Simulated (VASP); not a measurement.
Wanted: the native input for a VASP 6.6.1 run.

```
Task                   : single point
Functional             : PBE
Dispersion             : D3(BJ)
Potentials or basis    : VASP PAW PBE potentials, release 64 (Ti_sv, Te, Hf_pv, S)
Cutoff                 : 400 eV
k mesh                 : 9 × 9 × 1
Occupations            : gaussian, width 0.05 eV
Spin                   : no spin polarisation
Dipole correction      : yes
Further INCAR settings : ALGO = Normal; EDIFF = 1e-06; NBANDS = 32; NELMDL = -8
```

The structure of HfTiTe2S2 lies in POSCAR:

```
HfTiTe2S2
1.0
    3.6527202394      0.0000000000      0.0000000000
   -1.8263601197      3.1633485202      0.0000000000
    0.0000000000      0.0000000000     23.9947258094
Ti Te Hf S
1 2 1 2
Direct
    0.0000000000      0.0000000000      0.2622203782
    0.3333333333      0.6666666667      0.3368995427
    0.3333333333      0.6666666667      0.1875412137
    0.0000000000      0.5000000000      0.5492569111
    0.3333333333      1.1666666667      0.6099142756
    0.6666666667      0.8333333333      0.4885995467
```

This cell differs from its parent crystal: layers slid over each other.

The input as run:

INCAR

```
SYSTEM = HfTiTe2S2
PREC = Accurate
ENCUT = 400
EDIFF = 1E-6
ISMEAR = 0
SIGMA = 0.05
LREAL = .FALSE.
LASPH = .TRUE.
NELM = 120
ALGO = Normal
ISIF = 2
LWAVE = .FALSE.
LCHARG = .FALSE.
LDIPOL = .TRUE.
IDIPOL = 3
DIPOL = 0.5 0.5 0.406
GGA = PE
IVDW = 12
NBANDS = 32
GGA_COMPAT = .FALSE.
NELMDL = -8
```

KPOINTS

```
regular mesh
0
G
  9 9 1
  0 0 0
```

Potentials or basis: VASP PAW PBE potentials, release 64 (Ti_sv, Te, Hf_pv, S).

Command:

```console
$ cat potpaw_PBE.64/Ti_sv/POTCAR potpaw_PBE.64/Te/POTCAR potpaw_PBE.64/Hf_pv/POTCAR potpaw_PBE.64/S/POTCAR > POTCAR
$ mpirun -np 1 vasp_std > vasp.out
```

Results of the run:

```yaml
Largest_force: 0.263 eV/Å
Band_gap_on_the_k_mesh: zero (bands 23 and 24 overlap by 0.02 eV)
Dispersion_energy_per_atom: -0.334 eV
```

Caveat: the cell differs from its parent crystal (layers slid over each other); spin-orbit coupling is left out, which moves the levels of the heavy elements.

It took 15 min on 1 thread of Intel Xeon 8259CL, with other jobs on the host, peak memory 0.4 GiB.
